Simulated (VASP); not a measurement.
# NbH2 (R3m) in VASP: electric field gradients with r2SCAN

Aim: the electric field gradients of NbH2 with r2SCAN.

Program: VASP 6.6.1. These are calculated values, not measurements. Logs are shortened: lines on timing, memory, paths and dates and some standing lists are left out, and cuts for length are marked.

### Step 1. The cell of the first run

The structure is trigonal, space group R3m (No. 160). Conventional cell: a = 3.231 Å, b = 3.231 Å, c = 7.914 Å, α = 90.00°, β = 90.00°, γ = 120.00°. Within 2.2 Å of Nb (site symmetry 3m) lie 8 H at 1.58 to 2.18 Å. H (site symmetry 3m) has 4 Nb at 1.58 to 2.14 Å and 3 H at 2.18 Å within 2.2 Å. Within 2.5 Å of H (site symmetry 3m) lie 4 Nb at 1.92 to 2.18 Å and 6 H at 2.18 to 2.40 Å.

### Step 2. Electric field gradients, r2SCAN (shortest bond scaled by 0.8)

Input file POSCAR:

```
NbH2
1.0
    0.0000000000      2.2845582332      2.2845582332
    2.2845582332      0.0000000000      2.2845582332
    2.2845582332      2.2845582332      0.0000000000
Nb H
1 2
Direct
   -0.0750000000      0.0250000000      0.0250000000
    0.3250000000      0.2250000000      0.2250000000
    0.7500000000      0.7500000000      0.7500000000
```

Input file INCAR.step1:

```
PREC = Accurate
ENCUT = 440
ISMEAR = -1
SIGMA = 0.05
LREAL = F
LASPH = T
NELM = 120
NBANDS = 14
GGA = PE
ALGO = Normal
EDIFF = 1E-5
LWAVE = T
LCHARG = F
GGA_COMPAT = F
```

Input file INCAR.step2:

```
PREC = Accurate
ENCUT = 440
EDIFF = 1E-8
ISMEAR = -1
SIGMA = 0.05
LREAL = F
LASPH = T
NELM = 120
ALGO = Normal
ISIF = 2
LWAVE = F
LCHARG = F
METAGGA = R2SCAN
LMIXTAU = T
LEFG = T
NBANDS = 14
ISTART = 1
GGA_COMPAT = F
```

Input file KPOINTS:

```
regular mesh
0
Gamma
  10 10 10
```

Potentials or basis: VASP PAW PBE potentials, release 64 (Nb_sv, H).

The run is started by

```sh
$ cat potpaw_PBE.64/Nb_sv/POTCAR potpaw_PBE.64/H/POTCAR > POTCAR
$ cp INCAR.step1 INCAR
$ mpirun -np 1 vasp_std > vasp.out
$ cp INCAR.step2 INCAR
$ mpirun -np 1 vasp_std > vasp.out
```

OUTCAR:

```text
PREC = Accurate
   ENCUT = 440
   EDIFF = 1E-8
   ISMEAR = -1
   LREAL = F
   LASPH = T
   NELM = 120
   ISIF = 2
   METAGGA = R2SCAN
   ISTART = 1

 ion  position               nearest neighbor table
   1  0.925  0.025  0.025-   2 1.58   3 1.92   3 1.92   3 1.92
   2  0.325  0.225  0.225-   1 1.58
   3  0.750  0.750  0.750-   1 1.92   1 1.92   1 1.92

  LATTYP: Found a face centered cubic cell.
 ALAT       =     4.5691164664

  Lattice vectors:

 A1 = (   0.0000000000,   2.2845582332,   2.2845582332)
 A2 = (   2.2845582332,   0.0000000000,   2.2845582332)
 A3 = (   2.2845582332,   2.2845582332,   0.0000000000)

Analysis of symmetry for initial positions (statically):
=====================================================================
 Subroutine PRICEL returns:
 Original cell was already a primitive cell.

 Routine SETGRP: Setting up the symmetry group for a
 face centered cubic supercell.

 Subroutine GETGRP returns: Found  6 space group operations
 (whereof  6 operations were pure point group operations)
 out of a pool of 48 trial point group operations.

The static configuration has the point symmetry C_3v.

Analysis of symmetry for dynamics (positions and initial velocities):
=====================================================================
 Subroutine PRICEL returns:
 Original cell was already a primitive cell.

 Routine SETGRP: Setting up the symmetry group for a
 face centered cubic supercell.

 Subroutine GETGRP returns: Found  6 space group operations
 (whereof  6 operations were pure point group operations)
 out of a pool of 48 trial point group operations.

The dynamic configuration has the point symmetry C_3v.

 Subroutine INISYM returns: Found  6 space group operations
 (whereof  6 operations are pure point group operations),
 and found     1 'primitive' translations

----------------------------------------------------------------------------------------

                                     Primitive cell

  volume of cell :      23.8472

  direct lattice vectors                    reciprocal lattice vectors
     0.000000000  2.284558233  2.284558233    -0.218860694  0.218860694  0.218860694
     2.284558233  0.000000000  2.284558233     0.218860694 -0.218860694  0.218860694
     2.284558233  2.284558233  0.000000000     0.218860694  0.218860694 -0.218860694

  length of vectors
     3.230853237  3.230853237  3.230853237     0.379077841  0.379077841  0.379077841

  position of ions in fractional coordinates (direct lattice)
     0.925000000  0.025000000  0.025000000
     0.325000000  0.225000000  0.225000000
     0.750000000  0.750000000  0.750000000

  ion indices of the primitive-cell ions
   primitive index   ion index
                 1           1
                 2           2
                 3           3

----------------------------------------------------------------------------------------

 KPOINTS: regular mesh

Automatic generation of k-mesh.
 Grid dimensions read from file:
 generate k-points for:   10   10   10

 Generating k-lattice:

  Cartesian coordinates                     Fractional coordinates (reciprocal lattice)
    -0.021886069  0.021886069  0.021886069     0.100000000  0.000000000  0.000000000
     0.021886069 -0.021886069  0.021886069     0.000000000  0.100000000  0.000000000
     0.021886069  0.021886069 -0.021886069     0.000000000  0.000000000  0.100000000

  Length of vectors
     0.037907784  0.037907784  0.037907784

  Shift w.r.t. Gamma in fractional coordinates (k-lattice)
     0.000000000  0.000000000  0.000000000

 Subroutine IBZKPT returns following result:
 ===========================================

 Found    116 irreducible k-points:

 Following reciprocal coordinates:
            Coordinates               Weight
  0.000000  0.000000  0.000000      1.000000
  0.100000  0.000000  0.000000      2.000000
  0.000000  0.100000  0.000000      6.000000
  0.200000  0.000000  0.000000      2.000000
  0.000000  0.200000  0.000000      6.000000
  0.300000  0.000000  0.000000      2.000000
[... 16 lines left out ...]
  0.000000  0.500000  0.100000     12.000000
  0.100000  0.000000  0.500000      6.000000
 [... further k-points ...]
   k-points           NKPTS =    116   k-points in BZ     NKDIM =    116   number of bands    NBANDS=     14
   number of dos      NEDOS =    301   number of ions     NIONS =      3
   total plane-waves  NPLWV =  13824
   dimension x,y,z NGX =    24 NGY =   24 NGZ =   24
   dimension x,y,z NGXF=    48 NGYF=   48 NGZF=   48
   ions per type =               1   2
   NGX,Y,Z   is equivalent  to a cutoff of  12.35, 12.35, 12.35 a.u.
   NGXF,Y,Z  is equivalent  to a cutoff of  24.70, 24.70, 24.70 a.u.
 SYSTEM =  unknown system
   PREC   = accura    normal or accurate (medium, high low for compatibility)
   ISTART =      1    job   : 0-new  1-cont  2-samecut
   ICHARG =      0    charge: 1-file 2-atom 10-const
   ISPIN  =      1    spin polarized calculation?
   LNONCOLLINEAR =      F non collinear calculations
   LSORBIT =      F    spin-orbit coupling
   LASPH  =      T    aspherical Exc in radial PAW
   ENCUT  =  440.0 eV  32.34 Ry    5.69 a.u.   5.53  5.53  5.53*2*pi/ulx,y,z
   NELM   =    120;   NELMIN=  2; NELMDL=  0     # of ELM steps
   EDIFF  = 0.1E-07   stopping-criterion for ELM
   LREAL  =      F    real-space projection
   EDIFFG = 0.1E-06   stopping-criterion for IOM
   NSW    =      0    number of steps for IOM
   IBRION =     -1    ionic relax: 0-MD 1-quasi-New 2-CG
   NFREE  =      0    steps in history (QN), initial steepest desc. (CG)
   ISIF   =      2    stress and relaxation
   ISYM   =      2    0-nonsym 1-usesym 2-fastsym
   POTIM  = 0.5000    time-step for ionic-motion
   TEBEG  =    0.0;   TEEND  =   0.0 temperature during run
   PSTRESS=    0.0 pullay stress
   NELECT =      15.0000    total number of electrons
   NUPDOWN=      -1.0000    fix difference up-down
   EMIN   =  10.00;   EMAX   =-10.00  energy-range for DOS
   EFERMI =   0.00;   METHOD = LEGACY
   ISMEAR =    -1;   SIGMA  =   0.05  broadening in eV -4-tet -1-fermi 0-gaus
   EFERMI_NEDOS =   21; number of points for ismear=-14 and -15
   IALGO  =     38    algorithm
   IMIX   =      4    mixing-type and parameters
     AMIX     =   0.40;   BMIX     =  1.00
     AMIX_MAG =   1.60;   BMIX_MAG =  1.00
  volume/ion in A,a.u.               =       7.95        53.64
  Fermi-wavevector in a.u.,A,eV,Ry     =   1.402683  2.650687 26.769748  1.967521
  Thomas-Fermi vector in A             =   2.525421
   LORBIT       =      0    0 simple, 1 ext, 2 COOP (PROOUT), +10 PAW based schemes
   METAGGA = R2SCAN    functional components
   LHFCALC =     F    Hartree Fock is set to
   AEXX    =    0.0000 exact exchange contribution
   IVDW    =     0    specifies the selected vdW correction
   LEPSILON=     F    determine dielectric tensor
   LRPA    =     F    only Hartree local field effects (RPA)
 non-spin polarized calculation
  energy-cutoff  :      440.00
  volume of cell :       23.85
 maximum number of plane-waves:       531
 NGX is ok and might be reduce to    24
   NGX = 11   NGY = 11   NGZ = 11

 number of electron      15.0000000 magnetization

 Free energy of the ion-electron system (eV)
  ---------------------------------------------------
  ext. energy  EPLUGINS =         0.00000000
  ---------------------------------------------------
  free energy    TOTEN  =       -31.86672344 eV

  energy without entropy =      -31.86144694  energy(sigma->0) =      -31.86408519

 E-fermi :   9.9491     XC(G=0): -12.8755

 val. band max:        9.9281965206   @ k =   0.2000   0.0000   0.3000
 cond. band min:       9.9863008480   @ k =   0.4000   0.2000   0.0000
 fundamental gap:      0.0581043274
 Fermi energy:         9.9490957595

 k-point     1 :       0.0000    0.0000    0.0000
  band No.  band energies     occupation
      1     -47.3418      2.00000
      2     -22.5215      2.00000
      3     -22.3734      2.00000
      4     -22.3734      2.00000
      5      -1.2049      2.00000
      6       5.8787      2.00000
      7       8.6777      2.00000
      8       8.6777      2.00000
      9      11.2564      0.00000
     10      11.2564      0.00000
     11      11.5354      0.00000
     12      22.0134      0.00000
     13      24.0144      0.00000
     14      24.0144      0.00000

 k-point     2 :       0.1000    0.0000    0.0000
  band No.  band energies     occupation
      1     -47.3329      2.00000
      2     -22.5972      2.00000
      3     -22.3821      2.00000
      4     -22.3821      2.00000
      5      -0.8963      2.00000
      6       5.2955      2.00000
      7       8.8257      2.00000
      8       8.8257      2.00000
      9      11.1409      0.00000
     10      11.1409      0.00000
     11      12.4821      0.00000
     12      20.6785      0.00000
     13      24.5564      0.00000
     14      24.5564      0.00000

 k-point     3 :       0.0000    0.1000    0.0000
  band No.  band energies     occupation
      1     -47.3332      2.00000
      2     -22.5435      2.00000
      3     -22.4323      2.00000
      4     -22.3819      2.00000
      5      -0.9365      2.00000
      6       5.5105      2.00000
      7       8.5242      2.00000
      8       8.8065      2.00000
      9      11.1309      0.00000
     10      11.1565      0.00000
     11      12.5296      0.00000
     12      20.9280      0.00000
     13      24.0661      0.00000
     14      24.5588      0.00000
[... 324 lines left out ...]
 k-point    23 :       0.0000    0.5000    0.1000
  band No.  band energies     occupation
      1     -47.2478      2.00000
      2     -23.0850      2.00000
      3     -22.6169      2.00000
      4     -22.4952      2.00000
      5       1.3443      2.00000
      6       4.2333      2.00000
      7       8.3686      2.00000
      8       8.9656      2.00000
      9      12.2978      0.00000
     10      12.8681      0.00000
     11      16.0874      0.00000
     12      16.7340      0.00000
     13      20.4091      0.00000
     14      22.8563      0.00000

 k-point    24 :       0.1000    0.0000    0.5000
  band No.  band energies     occupation
      1     -47.2478      2.00000
      2     -23.0761      2.00000
      3     -22.6459      2.00000
      4     -22.4753      2.00000
      5       1.3790      2.00000
      6       4.1694      2.00000
      7       8.3763      2.00000
      8       8.9704      2.00000
      9      12.4351      0.00000
     10      12.7549      0.00000
     11      16.0661      0.00000
     12      16.7581      0.00000
     13      20.3680      0.00000
     14      22.9231      0.00000

 [... further k-points ...]

------------------------ aborting loop because EDIFF is reached ----------------------------------------

  FORCE on cell =-STRESS in cart. coord.  units (eV):
  Direction    XX          YY          ZZ          XY          YZ          ZX
  --------------------------------------------------------------------------------------
  -------------------------------------------------------------------------------------
  Total        0.9480820      0.9480820      0.9480820     -1.5793077      1.5793077     -1.5793077
  in kB       63.6971210     63.6971210     63.6971210   -106.1061697    106.1061697   -106.1061697
  external PRESSURE =      63.6971210 kB  Pullay stress =       0.0000000 kB

 VOLUME and BASIS-vectors are now :
 -----------------------------------------------------------------------------
  energy-cutoff  :      440.00
  volume of cell :       23.85
      direct lattice vectors                 reciprocal lattice vectors
     0.000000000  2.284558233  2.284558233    -0.218860694  0.218860694  0.218860694
     2.284558233  0.000000000  2.284558233     0.218860694 -0.218860694  0.218860694
     2.284558233  2.284558233  0.000000000     0.218860694  0.218860694 -0.218860694

 POSITION                                       TOTAL-FORCE (eV/Angst)
 -----------------------------------------------------------------------------------
      0.11423      2.17033      2.17033        -2.892402      2.892402      2.892402
      1.02805      1.25651      1.25651         2.621409     -2.621409     -2.621409
      3.42684      3.42684      3.42684         0.270993     -0.270993     -0.270993
 -----------------------------------------------------------------------------------
    total drift:                                0.000256     -0.000256     -0.000256

  FREE ENERGIE OF THE ION-ELECTRON SYSTEM (eV)
  ---------------------------------------------------
  free  energy   TOTEN  =       -31.8667234351 eV

  energy  without entropy=      -31.8614469425  energy(sigma->0) =      -31.86408519

 Electric field gradients (V/A^2)
---------------------------------------------------------------------
 ion       V_xx      V_yy      V_zz      V_xy      V_xz      V_yz
---------------------------------------------------------------------
   1       0.000    -0.000    -0.000    28.310    28.310   -28.311
   2      -0.000     0.000     0.000    -9.130    -9.130     9.128
   3      -0.000     0.000     0.000     2.179     2.179    -2.182
---------------------------------------------------------------------

 Electric field gradients after diagonalization (V/A^2)
 (convention: |V_zz| > |V_xx| > |V_yy|)
----------------------------------------------------------------------
 ion       V_xx      V_yy      V_zz     asymmetry (V_yy - V_xx)/ V_zz
----------------------------------------------------------------------
   1      28.311    28.310   -56.620       0.000
   2      -9.131    -9.127    18.258       0.000
   3       2.182     2.178    -4.360       0.001
----------------------------------------------------------------------

           NMR quadrupolar parameters

 Cq : quadrupolar parameter    Cq=e*Q*V_zz/h
 eta: asymmetry parameters     (V_yy - V_xx)/ V_zz
 Q  : nuclear electric quadrupole moment in mb (millibarn)
----------------------------------------------------------------------
 ion       Cq(MHz)       eta       Q (mb)
----------------------------------------------------------------------
   1      -0.137       0.000       1.000
   2       0.044       0.000       1.000
   3      -0.011       0.001       1.000
----------------------------------------------------------------------
```

Run time: 1.9 min. Hardware: 1 thread of Intel Xeon 8481C, shared host; peak memory 0.16 GiB.

What came out:

- Free energy: -31.8667 eV
- Pressure: 6.4 GPa
- Largest force: 5.010 eV/Å
- Band gap on the k mesh: zero (an odd number of electrons rules out a gap without spin polarisation)
- Largest electric field gradient by atom: Nb -56.6; H +18.3, -4.4 V/Å²

Forces in eV/Å, atoms in the order of the input:
```
Nb  -2.892  2.892  2.892
H    2.621 -2.621 -2.621
H    0.271 -0.271 -0.271
```

Electric field gradients, principal values (V/Å²):
```csv
atom,least,middle,greatest (by size)
1 Nb,28.310,28.311,-56.620
2 H,-9.127,-9.131,18.258
3 H,2.178,2.182,-4.360
```

Caveat: the cell differs from its parent crystal (shortest bond scaled by 0.8); the cell stands under pressure; without QUAD_EFG the Cq values of the log hold for a quadrupole moment of 1 mb, not for the nuclei; the PAW data sets were made with another functional, which shifts forces and pressure a little; an odd number of electrons without spin polarisation forces a metal; a magnetic or distorted state may lie lower.

The gap in the log of VASP goes by the Fermi energy; the results here count the filled bands.